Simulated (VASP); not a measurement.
Here is a VASP 6.6.1 calculation.

Contents of INCAR:

```
SYSTEM = HoNbSe3
PREC     = Accurate       ! precision mode
ENCUT    = 500            ! plane-wave cutoff, eV
EDIFF    = 1E-6           ! SCF threshold, eV
ISMEAR   = 0              ! smearing method
SIGMA    = 0.1            ! smearing width, eV
LREAL    = .False.        ! projectors in reciprocal space
LASPH    = .True.         ! aspherical terms in the spheres
NELM     = 200            ! most SCF steps
ALGO     = Normal         ! electronic algorithm
ISIF     = 2              ! what is computed and relaxed
LWAVE    = .False.        ! write WAVECAR
LCHARG   = .False.        ! write CHGCAR
GGA      = PE             ! functional
NBANDS   = 28             ! bands
GGA_COMPAT= .False.      
LMAXMIX  = 6              ! l up to which the mixer works
```

Contents of KPOINTS:

```
regular mesh
0
Gamma
  4 4 4
  0 0 0
```

The input POSCAR:

```
HoNbSe3
1.0
    4.5836481600      0.0000000000      0.0000000000
    0.0000000000      4.5836481600      0.0000000000
    0.0000000000      0.0000000000      5.7943464800
Ho Nb Se
1 1 3
Direct
    0.0000000000      0.0000000000      0.9838940500
    0.5000000000      0.5000000000      0.6872155100
    0.0000000000      0.5000000000      0.5006765100
    0.5000000000      0.5000000000      0.1001364400
    0.5000000000      0.0000000000      0.5006765100
```

Potentials or basis: VASP PAW PBE potentials, release 64 (Ho_3, Nb_sv, Se), 4f in core.

Command:

```bash
$ cat potpaw_PBE.64/Ho_3/POTCAR potpaw_PBE.64/Nb_sv/POTCAR potpaw_PBE.64/Se/POTCAR > POTCAR
$ mpirun -np 1 vasp_std > vasp.out
```

Problem. Predict the band gap on the k mesh.

Solution. Zero (bands 20 and 21 overlap by 1.26 eV).

Problem. Estimate the largest force.

Solution. 0.272 eV/Å.

Problem. What does it give for the pressure?

Solution. 0.4 GPa.

Forces on the atoms (eV/Å):
```
Ho   0.000  0.000 -0.180
Nb   0.000  0.000 -0.126
Se   0.000  0.000  0.272
Se   0.000  0.000 -0.237
Se   0.000  0.000  0.272
```

Caveat: spin-orbit coupling is left out, which moves the levels of the heavy elements; the 4f electrons are frozen in the core, so they carry no moment and show no levels; the run has no spin polarisation. Spin polarisation is off, so any magnetic state and its effect on volume and gap are missing.

Time and hardware: the PBE single point behind this (5 atoms in its input) took 35 s on one MPI rank of Intel Xeon 6975P-C (Granite Rapids). The host was shared with other jobs.
